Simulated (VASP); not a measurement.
# MgS (I4/mmm) in VASP: further runs

MgS is run at these levels: PBEsol; tasks: single point.

Program: VASP 6.6.1. These are calculated values, not measurements. Logs are shortened: lines on timing, memory, paths and dates and some standing lists are left out, and cuts for length are marked.

## Step 1: The cell of the first run

The structure is tetragonal, space group I4/mmm (No. 139). Conventional cell: a = 3.882 Å, b = 3.882 Å, c = 4.948 Å, α = 90.00°, β = 90.00°, γ = 90.00°. Mg (site symmetry 4/mmm) has 6 S at 2.47 to 2.75 Å within 3.3 Å. Within 3.3 Å of S (site symmetry 4/mmm) lie 6 Mg at 2.47 to 2.75 Å.

## Step 2: Single point, PBEsol

INCAR reads:

```
ALGO = Normal
EDIFF = 1E-6
ENCUT = 600
GGA = PS
GGA_COMPAT = False
ISIF = 2
ISMEAR = 0
LASPH = True
LCHARG = False
LREAL = False
LWAVE = False
NBANDS = 16
NELM = 120
PREC = Accurate
SIGMA = 0.02
```

KPOINTS reads:

```
k-points
0
Gamma
  8 8 6
```

POSCAR reads:

```
MgS
1.0
    3.8820927072      0.0000000000      0.0000000000
    0.0000000000      3.8820927072      0.0000000000
    0.0000000000      0.0000000000      4.9477052040
Mg S
2 2
Direct
    0.0000000000      0.0000000000      0.0000000000
    0.5000000000      0.5000000000      0.5000000000
    0.5000000000      0.5000000000      0.0000000000
    0.0000000000      0.0000000000      0.5000000000
```

Potentials or basis: VASP PAW PBE potentials, release 64 (Mg, S).

Command:

```console
> cat potpaw_PBE.64/Mg/POTCAR potpaw_PBE.64/S/POTCAR > POTCAR
> mpirun -np 1 vasp_std > vasp.out
```

OUTCAR:

```text
EDIFF = 1E-6
   ENCUT = 600
   GGA = PS
   ISIF = 2
   ISMEAR = 0
   LASPH = True
   LREAL = False
   NELM = 120
   PREC = Accurate

 ion  position               nearest neighbor table
   1  0.000  0.000  0.000-   4 2.47   4 2.47   3 2.75   3 2.75   3 2.75   3 2.75
   2  0.500  0.500  0.500-   3 2.47   3 2.47   4 2.75   4 2.75   4 2.75   4 2.75
   3  0.500  0.500  0.000-   2 2.47   2 2.47   1 2.75   1 2.75   1 2.75   1 2.75
   4  0.000  0.000  0.500-   1 2.47   1 2.47   2 2.75   2 2.75   2 2.75   2 2.75

  LATTYP: Found a simple tetragonal cell.
 ALAT       =     3.8820927072
 C/A-ratio  =     1.2744943455

  Lattice vectors:

 A1 = (   3.8820927072,   0.0000000000,   0.0000000000)
 A2 = (   0.0000000000,   3.8820927072,   0.0000000000)
 A3 = (   0.0000000000,   0.0000000000,   4.9477052040)

Analysis of symmetry for initial positions (statically):
=====================================================================
 Subroutine PRICEL returns following result:

  LATTYP: Found a body centered tetragonal cell.
 ALAT       =     3.8820927072
 C/A-ratio  =     1.2744943455

  Lattice vectors:

 A1 = (  -1.9410463536,  -1.9410463536,  -2.4738526020)
 A2 = (   1.9410463536,   1.9410463536,  -2.4738526020)
 A3 = (   1.9410463536,  -1.9410463536,   2.4738526020)

   2 primitive cells build up your supercell.

 Routine SETGRP: Setting up the symmetry group for a
 simple tetragonal supercell.

 Subroutine GETGRP returns: Found 16 space group operations
 (whereof 16 operations were pure point group operations)
 out of a pool of 16 trial point group operations.

The static configuration has the point symmetry D_4h.

Analysis of symmetry for dynamics (positions and initial velocities):
=====================================================================
 Subroutine PRICEL returns following result:

  LATTYP: Found a body centered tetragonal cell.
 ALAT       =     3.8820927072
 C/A-ratio  =     1.2744943455

  Lattice vectors:

 A1 = (  -1.9410463536,  -1.9410463536,  -2.4738526020)
 A2 = (   1.9410463536,   1.9410463536,  -2.4738526020)
 A3 = (   1.9410463536,  -1.9410463536,   2.4738526020)

   2 primitive cells build up your supercell.

 Routine SETGRP: Setting up the symmetry group for a
 simple tetragonal supercell.

 Subroutine GETGRP returns: Found 16 space group operations
 (whereof 16 operations were pure point group operations)
 out of a pool of 16 trial point group operations.

The dynamic configuration has the point symmetry D_4h.

 Subroutine INISYM returns: Found 16 space group operations
 (whereof 16 operations are pure point group operations),
 and found     2 'primitive' translations

----------------------------------------------------------------------------------------

                                     Primitive cell

  volume of cell :      37.2826

  direct lattice vectors                    reciprocal lattice vectors
    -1.941046354 -1.941046354 -2.473852602    -0.000000000 -0.257593024 -0.202113901
     1.941046354  1.941046354 -2.473852602     0.257593024  0.000000000 -0.202113901
     1.941046354 -1.941046354  2.473852602     0.257593024 -0.257593024  0.000000000

  length of vectors
     3.695303586  3.695303586  3.695303586     0.327420517  0.327420517  0.364291548

  position of ions in fractional coordinates (direct lattice)
     0.000000000  0.000000000  0.000000000
     0.500000000  0.500000000  0.000000000

  ion indices of the primitive-cell ions
   primitive index   ion index
                 1           1
                 2           4

----------------------------------------------------------------------------------------

 KPOINTS: k-points

Automatic generation of k-mesh.
 Grid dimensions read from file:
 generate k-points for:    8    8    6

 Generating k-lattice:

  Cartesian coordinates                     Fractional coordinates (reciprocal lattice)
     0.032199128  0.000000000  0.000000000     0.125000000  0.000000000  0.000000000
     0.000000000  0.032199128  0.000000000     0.000000000  0.125000000  0.000000000
     0.000000000  0.000000000  0.033685650     0.000000000  0.000000000  0.166666667

  Length of vectors
     0.032199128  0.032199128  0.033685650

  Shift w.r.t. Gamma in fractional coordinates (k-lattice)
     0.000000000  0.000000000  0.000000000

 Subroutine IBZKPT returns following result:
 ===========================================

 Found     60 irreducible k-points:

 Following reciprocal coordinates:
            Coordinates               Weight
  0.000000  0.000000  0.000000      1.000000
  0.125000  0.000000  0.000000      4.000000
  0.250000  0.000000  0.000000      4.000000
  0.375000  0.000000  0.000000      4.000000
  0.500000  0.000000  0.000000      2.000000
  0.125000  0.125000  0.000000      4.000000
[... 16 lines left out ...]
  0.375000  0.125000  0.166667     16.000000
  0.500000  0.125000  0.166667      8.000000
 [... further k-points ...]
   k-points           NKPTS =     60   k-points in BZ     NKDIM =     60   number of bands    NBANDS=     16
   number of dos      NEDOS =    301   number of ions     NIONS =      4
   total plane-waves  NPLWV =  40960
   dimension x,y,z NGX =    32 NGY =   32 NGZ =   40
   dimension x,y,z NGXF=    64 NGYF=   64 NGZF=   80
   ions per type =               2   2
   NGX,Y,Z   is equivalent  to a cutoff of  13.70, 13.70, 13.44 a.u.
   NGXF,Y,Z  is equivalent  to a cutoff of  27.41, 27.41, 26.88 a.u.
 SYSTEM =  unknown system
   PREC   = accura    normal or accurate (medium, high low for compatibility)
   ISTART =      0    job   : 0-new  1-cont  2-samecut
   ICHARG =      2    charge: 1-file 2-atom 10-const
   ISPIN  =      1    spin polarized calculation?
   LNONCOLLINEAR =      F non collinear calculations
   LSORBIT =      F    spin-orbit coupling
   LASPH  =      T    aspherical Exc in radial PAW
   ENCUT  =  600.0 eV  44.10 Ry    6.64 a.u.   7.75  7.75  9.88*2*pi/ulx,y,z
   NELM   =    120;   NELMIN=  2; NELMDL= -5     # of ELM steps
   EDIFF  = 0.1E-05   stopping-criterion for ELM
   LREAL  =      F    real-space projection
   EDIFFG = 0.1E-04   stopping-criterion for IOM
   NSW    =      0    number of steps for IOM
   IBRION =     -1    ionic relax: 0-MD 1-quasi-New 2-CG
   NFREE  =      0    steps in history (QN), initial steepest desc. (CG)
   ISIF   =      2    stress and relaxation
   ISYM   =      2    0-nonsym 1-usesym 2-fastsym
   POTIM  = 0.5000    time-step for ionic-motion
   TEBEG  =    0.0;   TEEND  =   0.0 temperature during run
   PSTRESS=    0.0 pullay stress
   NELECT =      16.0000    total number of electrons
   NUPDOWN=      -1.0000    fix difference up-down
   EMIN   =  10.00;   EMAX   =-10.00  energy-range for DOS
   EFERMI =   0.00;   METHOD = LEGACY
   ISMEAR =     0;   SIGMA  =   0.02  broadening in eV -4-tet -1-fermi 0-gaus
   EFERMI_NEDOS =   21; number of points for ismear=-14 and -15
   IALGO  =     38    algorithm
   IMIX   =      4    mixing-type and parameters
     AMIX     =   0.40;   BMIX     =  1.00
     AMIX_MAG =   1.60;   BMIX_MAG =  1.00
  volume/ion in A,a.u.               =      18.64       125.80
  Fermi-wavevector in a.u.,A,eV,Ry     =   0.980098  1.852117 13.069656  0.960593
  Thomas-Fermi vector in A             =   2.111002
   LORBIT       =      0    0 simple, 1 ext, 2 COOP (PROOUT), +10 PAW based schemes
   GGA     = PS    functional components
   LHFCALC =     F    Hartree Fock is set to
   AEXX    =    0.0000 exact exchange contribution
   IVDW    =     0    specifies the selected vdW correction
   LEPSILON=     F    determine dielectric tensor
   LRPA    =     F    only Hartree local field effects (RPA)
 non-spin polarized calculation
 Gauss-broadening in eV      SIGMA  =   0.02
  energy-cutoff  :      600.00
  volume of cell :       74.57
 maximum number of plane-waves:      2507
 NGX is ok and might be reduce to    32

 number of electron      16.0000001 magnetization

 Free energy of the ion-electron system (eV)
  ---------------------------------------------------
  ext. energy  EPLUGINS =         0.00000000
  ---------------------------------------------------
  free energy    TOTEN  =       -17.92590733 eV

  energy without entropy =      -17.92590733  energy(sigma->0) =      -17.92590733

 E-fermi :   3.4204     XC(G=0):  -9.5886

 val. band max:        3.3231517453   @ k =   0.0000   0.0000   0.0000
 cond. band min:       5.5821614450   @ k =   0.0000   0.0000   0.0000
 fundamental gap:      2.2590096998
 Fermi energy:         3.4204450050

 k-point     1 :       0.0000    0.0000    0.0000
  band No.  band energies     occupation
      1      -9.2216      2.00000
      2      -7.5046      2.00000
      3      -0.7148      2.00000
      4       1.3021      2.00000
      5       1.3021      2.00000
      6       2.8060      2.00000
[... 8 lines left out ...]
     15      12.7123      0.00000
     16      13.9775      0.00000

 k-point     2 :       0.1250    0.0000    0.0000
  band No.  band energies     occupation
      1      -9.1358      2.00000
      2      -7.5245      2.00000
      3      -0.6073      2.00000
      4       0.9066      2.00000
      5       1.3860      2.00000
      6       2.6473      2.00000
[... 8 lines left out ...]
     15      11.9633      0.00000
     16      13.3261      0.00000

 k-point     3 :       0.2500    0.0000    0.0000
  band No.  band energies     occupation
      1      -8.8924      2.00000
      2      -7.6101      2.00000
      3      -0.2916      2.00000
      4       0.2425      2.00000
      5       1.5770      2.00000
      6       1.6276      2.00000
[... 8 lines left out ...]
     15      11.3664      0.00000
     16      12.6112      0.00000

 k-point     4 :       0.3750    0.0000    0.0000
  band No.  band energies     occupation
      1      -8.5356      2.00000
      2      -7.8129      2.00000
      3      -0.1226      2.00000
      4       0.2099      2.00000
      5       0.6121      2.00000
      6       1.5550      2.00000
[... 8 lines left out ...]
     15      11.5351      0.00000
     16      11.9555      0.00000

 k-point     5 :       0.5000    0.0000    0.0000
  band No.  band energies     occupation
      1      -8.1432      2.00000
      2      -8.1432      2.00000
      3       0.0058      2.00000
      4       0.0058      2.00000
      5       0.8519      2.00000
      6       0.8519      2.00000
[... 8 lines left out ...]
     15      11.0463      0.00000
     16      11.0463      0.00000

 k-point     6 :       0.1250    0.1250    0.0000
  band No.  band energies     occupation
      1      -9.0524      2.00000
      2      -7.5400      2.00000
      3      -0.5018      2.00000
      4       0.8364      2.00000
      5       1.1544      2.00000
      6       2.2973      2.00000
[... 8 lines left out ...]
     15      12.1082      0.00000
     16      12.9213      0.00000
[... 267 lines left out ...]
 k-point    21 :       0.1250    0.1250    0.1667
  band No.  band energies     occupation
      1      -8.9605      2.00000
      2      -7.6493      2.00000
      3      -0.5450      2.00000
      4       0.9465      2.00000
      5       1.4241      2.00000
      6       1.5339      2.00000
[... 8 lines left out ...]
     15      11.9607      0.00000
     16      12.2152      0.00000

 k-point    22 :       0.2500    0.1250    0.1667
  band No.  band energies     occupation
      1      -8.7348      2.00000
      2      -7.6857      2.00000
      3      -0.5444      2.00000
      4       0.6273      2.00000
      5       0.7830      2.00000
      6       1.6150      2.00000
[... 8 lines left out ...]
     15      11.9618      0.00000
     16      12.9407      0.00000

 k-point    23 :       0.3750    0.1250    0.1667
  band No.  band energies     occupation
      1      -8.4119      2.00000
      2      -7.8166      2.00000
      3      -0.6673      2.00000
      4      -0.0149      2.00000
      5       0.8213      2.00000
      6       1.9511      2.00000
[... 8 lines left out ...]
     15      11.4547      0.00000
     16      11.9288      0.00000

 k-point    24 :       0.5000    0.1250    0.1667
  band No.  band energies     occupation
      1      -8.0744      2.00000
      2      -8.0744      2.00000
      3      -0.5392      2.00000
      4      -0.5392      2.00000
      5       1.3532      2.00000
      6       1.3532      2.00000
[... 8 lines left out ...]
     15      11.5051      0.00000
     16      11.5051      0.00000

 [... further k-points ...]
[... 5 lines left out ...]
  --------------------------------------------------------------------------------------
  -------------------------------------------------------------------------------------
  Total       -3.0240666     -3.0240666      1.4341343      0.0000000     -0.0000000     -0.0000000
  in kB      -64.9779959    -64.9779959     30.8151844      0.0000000     -0.0000000     -0.0000000
  external PRESSURE =     -33.0469358 kB  Pullay stress =       0.0000000 kB

 VOLUME and BASIS-vectors are now :
 -----------------------------------------------------------------------------
  energy-cutoff  :      600.00
  volume of cell :       74.57
      direct lattice vectors                 reciprocal lattice vectors
     3.882092707  0.000000000  0.000000000     0.257593024  0.000000000  0.000000000
     0.000000000  3.882092707  0.000000000     0.000000000  0.257593024  0.000000000
     0.000000000  0.000000000  4.947705204     0.000000000  0.000000000  0.202113901

 POSITION                                       TOTAL-FORCE (eV/Angst)
 -----------------------------------------------------------------------------------
      0.00000      0.00000      0.00000        -0.000000     -0.000000      0.000000
      1.94105      1.94105      2.47385        -0.000000     -0.000000     -0.000000
      1.94105      1.94105      0.00000         0.000000      0.000000     -0.000000
      0.00000      0.00000      2.47385        -0.000000     -0.000000      0.000000
 -----------------------------------------------------------------------------------
    total drift:                                0.000000     -0.000000     -0.000000

  FREE ENERGIE OF THE ION-ELECTRON SYSTEM (eV)
  ---------------------------------------------------
  free  energy   TOTEN  =       -17.9259073281 eV

  energy  without entropy=      -17.9259073281  energy(sigma->0) =      -17.92590733
```

Wall time 60 s (1 thread of Intel Xeon 8481C, shared host); peak memory 0.24 GiB.

What came out:

- Free energy: -17.9259 eV
- Pressure: -3.3 GPa
- Band gap on the k mesh: 2.26 eV

Levels at points of the mesh, in eV from the valence-band top:
```
           k point  band 4  band 5  band 6  band 7  band 8  band 9  band 10  band 11  band 12  band 13
(0.00, 0.00, 0.00)   -2.02   -2.02   -0.52    0.00    0.00    2.26     3.02     4.02     7.46     7.46
(0.50, 0.00, 0.00)   -3.32   -2.47   -2.47   -0.90   -0.90    5.04     5.04     6.96     6.96     7.55
(0.50, 0.50, 0.00)   -4.16   -2.01   -2.01   -1.15   -1.15    2.68     2.68     4.44     4.44    10.78
(0.00, 0.00, 0.50)   -2.89   -1.18   -1.18   -1.18   -1.18    4.88     4.88     5.45     5.45     8.17
(0.50, 0.00, 0.50)   -4.77   -0.83   -0.83   -0.61   -0.61    4.07     4.07     6.10     6.10     7.39
(0.50, 0.50, 0.50)   -3.04   -3.04   -3.04   -2.86   -2.86    5.47     5.47     7.94     7.94     7.94
```

Caveat: the stress differs along the axes, from -6 to 3 GPa; the PAW data sets were made with another functional, which shifts forces and pressure a little.

## Step 3: Single point, PBEsol

INCAR reads:

```
SYSTEM = MgS
PREC = Accurate ; ENCUT = 600
EDIFF = 1E-6 ; ISMEAR = 0
SIGMA = 0.1 ; LREAL = .FALSE.
LASPH = .TRUE. ; NELM = 120
ALGO = Normal ; ISIF = 2
LWAVE = .FALSE. ; LCHARG = .FALSE.
GGA = PS ; NBANDS = 16
GGA_COMPAT = .FALSE.
```

KPOINTS reads:

```
regular mesh
0
G
  6 6 4
  0 0 0
```

POSCAR is that of step 2.

Potentials or basis: VASP PAW PBE potentials, release 64 (Mg, S).

Command:

```console
> cat potpaw_PBE.64/Mg/POTCAR potpaw_PBE.64/S/POTCAR > POTCAR
> mpirun -np 1 vasp_std > vasp.out
```

Run time: 29 s. Hardware: 1 thread of Intel Xeon (Emerald Rapids), shared host; peak memory 0.21 GiB.

The run converged. Its results:

```
Free energy            : -17.9250 eV
Pressure               : -3.3 GPa
Band gap on the k mesh : 2.26 eV
```

Stress tensor (GPa, compression positive):
```
-6.49  0.00  0.00
 0.00 -6.49  0.00
 0.00  0.00  3.07
```

Levels at points of the mesh, in eV from the valence-band top:
| k point | band 6 | band 7 | band 8 | band 9 | band 10 | band 11 |
| --- | --- | --- | --- | --- | --- | --- |
| (0.00, 0.00, 0.00) | -0.52 | 0.00 | 0.00 | 2.26 | 3.02 | 4.02 |
| (0.50, 0.00, 0.00) | -2.47 | -0.90 | -0.90 | 5.04 | 5.04 | 6.96 |
| (0.50, 0.50, 0.00) | -2.01 | -1.15 | -1.15 | 2.68 | 2.68 | 4.44 |
| (0.00, 0.00, 0.50) | -1.18 | -1.18 | -1.18 | 4.88 | 4.88 | 5.45 |
| (0.50, 0.00, 0.50) | -0.83 | -0.61 | -0.61 | 4.07 | 4.07 | 6.10 |
| (0.50, 0.50, 0.50) | -3.04 | -2.86 | -2.86 | 5.46 | 5.46 | 7.94 |

Caveat: the stress differs along the axes, from -6 to 3 GPa; the PAW data sets were made with another functional, which shifts forces and pressure a little. A k mesh can miss the band edges.
